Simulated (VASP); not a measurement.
# BN in VASP: a series of runs

The runs below take BN through single point, with PBE+D3(BJ).

Everything below comes from runs of VASP 6.6.1. Logs are shortened: lines on timing, memory, paths and dates and some standing lists are left out, and cuts for length are marked.

## 1. The cell of the first run

The cell holds a slab with vacuum, 4 atoms: a = 2.508 Å, b = 2.508 Å, c = 17.500 Å, α = 90.00°, β = 90.00°, γ = 120.00°.

## 2. Single point, PBE+D3(BJ) (layers slid over each other)

File INCAR:

```
SYSTEM = BN
  PREC = Accurate
  ENCUT = 520
  EDIFF = 1E-6
  ISMEAR = 0
  SIGMA = 0.05
  LREAL = .FALSE.
  LASPH = .TRUE.
  NELM = 120
  ALGO = Normal
  ISIF = 2
  LWAVE = .FALSE.
  LCHARG = .TRUE.
  LDIPOL = .TRUE.
  IDIPOL = 3
  DIPOL = 0.5 0.5 0.352
  GGA = PE
  IVDW = 12
  LELF = .TRUE.
  LVHAR = .TRUE.
  LVACPOTAV = .TRUE.
  NBANDS = 16
  GGA_COMPAT = .FALSE.
  NELMDL = -8
```

File KPOINTS:

```
regular mesh
0
G
  12 12 1
  0 0 0
```

File POSCAR:

```
BN
1.0
    2.5081782805      0.0000000000      0.0000000000
   -1.2540891402      2.1721461081      0.0000000000
    0.0000000000      0.0000000000     17.5000000000
B N
2 2
Direct
    0.3333333333      0.6666666667      0.2571428571
    0.3333333333      1.0000000000      0.4474285714
    0.6666666667      0.3333333333      0.2571428571
    0.0000000000      1.3333333333      0.4474285714
```

Potentials or basis: VASP PAW PBE potentials, release 64 (B, N).

Command:

```sh
$ cat potpaw_PBE.64/B/POTCAR potpaw_PBE.64/N/POTCAR > POTCAR
$ mpirun -np 1 vasp_std > vasp.out
```

OUTCAR:

```text
SYSTEM = BN
   PREC = Accurate
   ENCUT = 520
   EDIFF = 1E-6
   ISMEAR = 0
   LREAL = .FALSE.
   LASPH = .TRUE.
   NELM = 120
   ISIF = 2
   GGA = PE
   IVDW = 12
   NELMDL = -8
 IVDW          = 12

 ion  position               nearest neighbor table
   1  0.333  0.667  0.257-   3 1.45   3 1.45   3 1.45
   2  0.333  0.000  0.447-   4 1.45   4 1.45   4 1.45
   3  0.667  0.333  0.257-   1 1.45   1 1.45   1 1.45
   4  0.000  0.333  0.447-   2 1.45   2 1.45   2 1.45

  LATTYP: Found a hexagonal cell.
 ALAT       =     2.5081782805
 C/A-ratio  =     6.9771754807

  Lattice vectors:

 A1 = (   2.5081782805,   0.0000000000,   0.0000000000)
 A2 = (  -1.2540891402,   2.1721461081,   0.0000000000)
 A3 = (   0.0000000000,   0.0000000000,  17.5000000000)

Analysis of symmetry for initial positions (statically):
=====================================================================
 Subroutine PRICEL returns:
 Original cell was already a primitive cell.

 Routine SETGRP: Setting up the symmetry group for a
 hexagonal supercell.

 Subroutine GETGRP returns: Found  2 space group operations
 (whereof  1 operations were pure point group operations)
 out of a pool of 24 trial point group operations.

The static configuration has the point symmetry C_1 .
 The point group associated with its full space group is S_2 .

Analysis of symmetry for dynamics (positions and initial velocities):
=====================================================================
 Subroutine PRICEL returns:
 Original cell was already a primitive cell.

 Routine SETGRP: Setting up the symmetry group for a
 hexagonal supercell.

 Subroutine GETGRP returns: Found  2 space group operations
 (whereof  1 operations were pure point group operations)
 out of a pool of 24 trial point group operations.

The dynamic configuration has the point symmetry C_1 .
 The point group associated with its full space group is S_2 .

 Subroutine INISYM returns: Found  2 space group operations
 (whereof  1 operations are pure point group operations),
 and found     1 'primitive' translations

----------------------------------------------------------------------------------------

                                     Primitive cell

  volume of cell :      95.3423

  direct lattice vectors                    reciprocal lattice vectors
     2.508178281  0.000000000  0.000000000     0.398695742  0.230187094  0.000000000
    -1.254089140  2.172146108  0.000000000     0.000000000  0.460374188  0.000000000
     0.000000000  0.000000000 17.500000000     0.000000000  0.000000000  0.057142857

  length of vectors
     2.508178281  2.508178280 17.500000000     0.460374188  0.460374188  0.057142857

  position of ions in fractional coordinates (direct lattice)
     0.333333333  0.666666667  0.257142857
     0.333333333  0.000000000  0.447428571
     0.666666667  0.333333333  0.257142857
     1.000000000  0.333333333  0.447428571

  ion indices of the primitive-cell ions
   primitive index   ion index
                 1           1
                 2           2
                 3           3
                 4           4

----------------------------------------------------------------------------------------

 KPOINTS: regular mesh

Automatic generation of k-mesh.
 Grid dimensions read from file:
 generate k-points for:   12   12    1

 Generating k-lattice:

  Cartesian coordinates                     Fractional coordinates (reciprocal lattice)
     0.033224645  0.019182258  0.000000000     0.083333333 -0.000000000  0.000000000
     0.000000000  0.038364516  0.000000000     0.000000000  0.083333333  0.000000000
     0.000000000  0.000000000  0.057142857     0.000000000  0.000000000  1.000000000

  Length of vectors
     0.038364516  0.038364516  0.057142857

  Shift w.r.t. Gamma in fractional coordinates (k-lattice)
     0.000000000  0.000000000  0.000000000

 Subroutine IBZKPT returns following result:
 ===========================================

 Found     74 irreducible k-points:

 Following reciprocal coordinates:
            Coordinates               Weight
  0.000000  0.000000  0.000000      1.000000
  0.083333  0.000000  0.000000      2.000000
  0.000000  0.083333  0.000000      2.000000
 -0.083333  0.083333  0.000000      2.000000
  0.166667  0.000000  0.000000      2.000000
  0.000000  0.166667  0.000000      2.000000
[... 16 lines left out ...]
  0.166667  0.083333  0.000000      2.000000
 -0.083333  0.250000  0.000000      2.000000
 [... further k-points ...]
   k-points           NKPTS =     74   k-points in BZ     NKDIM =     74   number of bands    NBANDS=     16
   number of dos      NEDOS =    301   number of ions     NIONS =      4
   total plane-waves  NPLWV =  56000
   dimension x,y,z NGX =    20 NGY =   20 NGZ =  140
   dimension x,y,z NGXF=    40 NGYF=   40 NGZF=  280
   ions per type =               2   2
   NGX,Y,Z   is equivalent  to a cutoff of  13.26, 13.26, 13.30 a.u.
   NGXF,Y,Z  is equivalent  to a cutoff of  26.51, 26.51, 26.60 a.u.
 SYSTEM =  BN
   PREC   = accura    normal or accurate (medium, high low for compatibility)
   ISTART =      0    job   : 0-new  1-cont  2-samecut
   ICHARG =      2    charge: 1-file 2-atom 10-const
   ISPIN  =      1    spin polarized calculation?
   LNONCOLLINEAR =      F non collinear calculations
   LSORBIT =      F    spin-orbit coupling
   LASPH  =      T    aspherical Exc in radial PAW
   ENCUT  =  520.0 eV  38.22 Ry    6.18 a.u.   4.66  4.66 32.54*2*pi/ulx,y,z
   NELM   =    120;   NELMIN=  2; NELMDL= -8     # of ELM steps
   EDIFF  = 0.1E-05   stopping-criterion for ELM
   LREAL  =      F    real-space projection
   EDIFFG = 0.1E-04   stopping-criterion for IOM
   NSW    =      0    number of steps for IOM
   IBRION =     -1    ionic relax: 0-MD 1-quasi-New 2-CG
   NFREE  =      0    steps in history (QN), initial steepest desc. (CG)
   ISIF   =      2    stress and relaxation
   ISYM   =      2    0-nonsym 1-usesym 2-fastsym
   POTIM  = 0.5000    time-step for ionic-motion
   TEBEG  =    0.0;   TEEND  =   0.0 temperature during run
   PSTRESS=    0.0 pullay stress
   NELECT =      16.0000    total number of electrons
   NUPDOWN=      -1.0000    fix difference up-down
   EMIN   =  10.00;   EMAX   =-10.00  energy-range for DOS
   EFERMI =   0.00;   METHOD = LEGACY
   ISMEAR =     0;   SIGMA  =   0.05  broadening in eV -4-tet -1-fermi 0-gaus
   EFERMI_NEDOS =   21; number of points for ismear=-14 and -15
   IALGO  =     38    algorithm
   IMIX   =      4    mixing-type and parameters
     AMIX     =   0.40;   BMIX     =  1.00
     AMIX_MAG =   1.60;   BMIX_MAG =  1.00
  volume/ion in A,a.u.               =      23.84       160.85
  Fermi-wavevector in a.u.,A,eV,Ry     =   0.902997  1.706417 11.094240  0.815404
  Thomas-Fermi vector in A             =   2.026269
   LORBIT       =      0    0 simple, 1 ext, 2 COOP (PROOUT), +10 PAW based schemes
   GGA     = PE    functional components
   LHFCALC =     F    Hartree Fock is set to
   AEXX    =    0.0000 exact exchange contribution
   IVDW    =    12    specifies the selected vdW correction
   LEPSILON=     F    determine dielectric tensor
   LRPA    =     F    only Hartree local field effects (RPA)
 non-spin polarized calculation
 Gauss-broadening in eV      SIGMA  =   0.05
  energy-cutoff  :      520.00
  volume of cell :       95.34
 maximum number of plane-waves:      2588
   NGX =  9   NGY =  9   NGZ = 65

 dipolmoment           0.000000      0.000000      0.000181 electrons x Angstroem

 number of electron      16.0000000 magnetization

 dipolmoment           0.000000      0.000000     -0.000001 electrons x Angstroem

 Free energy of the ion-electron system (eV)
  ---------------------------------------------------
  ext. energy  EPLUGINS =         0.00000000
  ---------------------------------------------------
  free energy    TOTEN  =       -35.16817869 eV

  energy without entropy =      -35.16817869  energy(sigma->0) =      -35.16817869

 E-fermi :  -2.3194     XC(G=0):  -4.3035

 val. band max:       -2.6241361371   @ k =   0.3333   0.3333   0.0000
 cond. band min:       1.4184750415   @ k =   0.0000   0.5000   0.0000
 fundamental gap:      4.0426111787
 Fermi energy:        -2.3193524685

 k-point     1 :       0.0000    0.0000    0.0000
  band No.  band energies     occupation
      1     -20.4722      2.00000
      2     -20.3281      2.00000
      3      -8.4889      2.00000
      4      -7.4576      2.00000
      5      -4.1057      2.00000
      6      -4.1043      2.00000
[... 8 lines left out ...]
     15       8.4574      0.00000
     16       8.7726      0.00000

 k-point     2 :       0.0833    0.0000    0.0000
  band No.  band energies     occupation
      1     -20.3378      2.00000
      2     -20.1960      2.00000
      3      -8.3062      2.00000
      4      -7.2849      2.00000
      5      -4.6679      2.00000
      6      -4.6475      2.00000
[... 8 lines left out ...]
     15       8.5044      0.00000
     16       8.6875      0.00000

 k-point     3 :       0.0000    0.0833    0.0000
  band No.  band energies     occupation
      1     -20.3379      2.00000
      2     -20.1959      2.00000
      3      -8.3062      2.00000
      4      -7.2845      2.00000
      5      -4.6710      2.00000
      6      -4.6466      2.00000
[... 8 lines left out ...]
     15       8.4866      0.00000
     16       8.7238      0.00000
[... 362 lines left out ...]
 k-point    23 :       0.1667    0.0833    0.0000
  band No.  band energies     occupation
      1     -19.5585      2.00000
      2     -19.4305      2.00000
      3      -7.2690      2.00000
      4      -7.0637      2.00000
      5      -7.0267      2.00000
      6      -6.2689      2.00000
[... 8 lines left out ...]
     15       7.9559      0.00000
     16       8.6643      0.00000

 k-point    24 :      -0.0833    0.2500    0.0000
  band No.  band energies     occupation
      1     -19.5590      2.00000
      2     -19.4301      2.00000
      3      -7.2648      2.00000
      4      -7.0556      2.00000
      5      -7.0397      2.00000
      6      -6.2681      2.00000
[... 8 lines left out ...]
     15       7.8728      0.00000
     16       8.6564      0.00000

 [... further k-points ...]

------------------------ aborting loop because EDIFF is reached ----------------------------------------

 Edisp (eV)   -0.42425

 E8    (eV) :    -0.1307

  FORCE on cell =-STRESS in cart. coord.  units (eV):
  Direction    XX          YY          ZZ          XY          YZ          ZX
  --------------------------------------------------------------------------------------
  -------------------------------------------------------------------------------------
  Total      -0.02214    -0.07267     0.09056     0.01432     0.00859     0.08605
  in kB      -0.37200    -1.22111     1.52175     0.24057     0.14433     1.44610
  external pressure =       -0.02 kB  Pullay stress =        0.00 kB

 VOLUME and BASIS-vectors are now :
 -----------------------------------------------------------------------------
  energy-cutoff  :      520.00
  volume of cell :       95.34
      direct lattice vectors                 reciprocal lattice vectors
     2.508178281  0.000000000  0.000000000     0.398695742  0.230187094  0.000000000
    -1.254089140  2.172146108  0.000000000     0.000000000  0.460374188  0.000000000
     0.000000000  0.000000000 17.500000000     0.000000000  0.000000000  0.057142857

 POSITION                                       TOTAL-FORCE (eV/Angst)
 -----------------------------------------------------------------------------------
     -0.00000      1.44810      4.50000         0.008345     -0.008897     -0.003241
      0.83606      0.00000      7.83000        -0.008345      0.008897      0.003241
      1.25409      0.72405      4.50000        -0.034197      0.006339     -0.036112
     -0.41803      0.72405      7.83000         0.034197     -0.006339      0.036112
 -----------------------------------------------------------------------------------
    total drift:                               -0.000002      0.000016     -0.000030

  FREE ENERGIE OF THE ION-ELECTRON SYSTEM (eV)
  ---------------------------------------------------
  free  energy   TOTEN  =       -35.5924273641 eV

  energy  without entropy=      -35.5924273641  energy(sigma->0) =      -35.59242736

 vacuum level on the upper side and lower side of the slab         3.077         3.077
```

Run time: 2.9 min. Hardware: 1 thread of Intel Xeon (Emerald Rapids), shared host; peak memory 0.28 GiB.

Results:

| Quantity | Value |
| --- | --- |
| Free energy | -35.5924 eV |
| Largest force | 0.050 eV/Å |
| Band gap on the k mesh | 4.04 eV (least direct gap 4.20 eV) |
| Dispersion energy per atom | -0.106 eV |

Forces on the atoms (eV/Å):
```
B    0.008 -0.009 -0.003
B   -0.008  0.009  0.003
N   -0.034  0.006 -0.036
N    0.034 -0.006  0.036
```

Levels at points of the mesh, in eV from the valence-band top:
| k point | band 6 | band 7 | band 8 | band 9 | band 10 | band 11 |
| --- | --- | --- | --- | --- | --- | --- |
| (0.00, 0.00, 0.00) | -1.48 | -1.47 | -1.47 | 4.66 | 5.21 | 6.07 |
| (0.50, 0.00, 0.00) | -4.25 | -1.09 | -1.04 | 4.40 | 4.96 | 9.56 |
| (0.00, 0.50, 0.00) | -4.25 | -1.32 | -0.76 | 4.04 | 5.28 | 9.51 |
| (0.50, 0.50, 0.00) | -4.25 | -1.31 | -0.79 | 4.36 | 4.95 | 9.35 |

Caveat: the cell differs from its parent crystal (layers slid over each other).

## 3. Single point, PBE+D3(BJ) (layers slid over each other)

File INCAR:

```
  PREC = Accurate
  ENCUT = 520
  EDIFF = 1E-6
  ISMEAR = 0
  SIGMA = 0.05
  LREAL = False
  LASPH = True
  NELM = 120
  ALGO = Normal
  ISIF = 2
  LWAVE = False
  LCHARG = True
  LDIPOL = True
  IDIPOL = 3
  DIPOL = 0.5 0.5 0.352
  GGA = PE
  IVDW = 12
  LELF = True
  LVHAR = True
  LVACPOTAV = True
  NBANDS = 16
  GGA_COMPAT = False
  NELMDL = -8
```

File KPOINTS:

```
regular mesh
0
Gamma
  12 12 1
```

File POSCAR:

```
BN
1.0
    2.5081782805      0.0000000000      0.0000000000
   -1.2540891402      2.1721461081      0.0000000000
    0.0000000000      0.0000000000     17.5000000000
B N
2 2
Direct
    0.3333333333      0.6666666667      0.2571428571
    0.8333333333      1.0000000000      0.4474285714
    0.6666666667      0.3333333333      0.2571428571
    0.5000000000      1.3333333333      0.4474285714
```

Potentials or basis: VASP PAW PBE potentials, release 64 (B, N).

Command:

```sh
$ cat potpaw_PBE.64/B/POTCAR potpaw_PBE.64/N/POTCAR > POTCAR
$ mpirun -np 1 vasp_std > vasp.out
```

Run time: 3.6 min. Hardware: 1 thread of Intel Xeon (Emerald Rapids), shared host; peak memory 0.28 GiB.

It converged, with:

| Item | Value |
| --- | --- |
| Free energy | -35.5804 eV |
| Largest force | 0.063 eV/Å |
| Band gap on the k mesh | 3.98 eV (least direct gap 4.22 eV) |
| Dispersion energy per atom | -0.106 eV |

Forces in eV/Å, atoms in the order of the input:
```
B   -0.008 -0.003 -0.025
B    0.008  0.003  0.025
N    0.035  0.002 -0.053
N   -0.035 -0.002  0.053
```

Levels at points of the mesh, in eV from the valence-band top:
| k point | band 6 | band 7 | band 8 | band 9 | band 10 | band 11 |
| --- | --- | --- | --- | --- | --- | --- |
| (0.00, 0.00, 0.00) | -1.57 | -1.56 | -1.56 | 4.57 | 5.13 | 5.99 |
| (0.50, 0.00, 0.00) | -4.33 | -1.44 | -0.81 | 4.06 | 5.07 | 9.22 |
| (0.00, 0.50, 0.00) | -4.34 | -1.42 | -0.84 | 3.98 | 5.16 | 9.31 |
| (0.50, 0.50, 0.00) | -4.33 | -1.32 | -0.96 | 4.09 | 5.08 | 9.38 |

Caveat: the cell differs from its parent crystal (layers slid over each other).
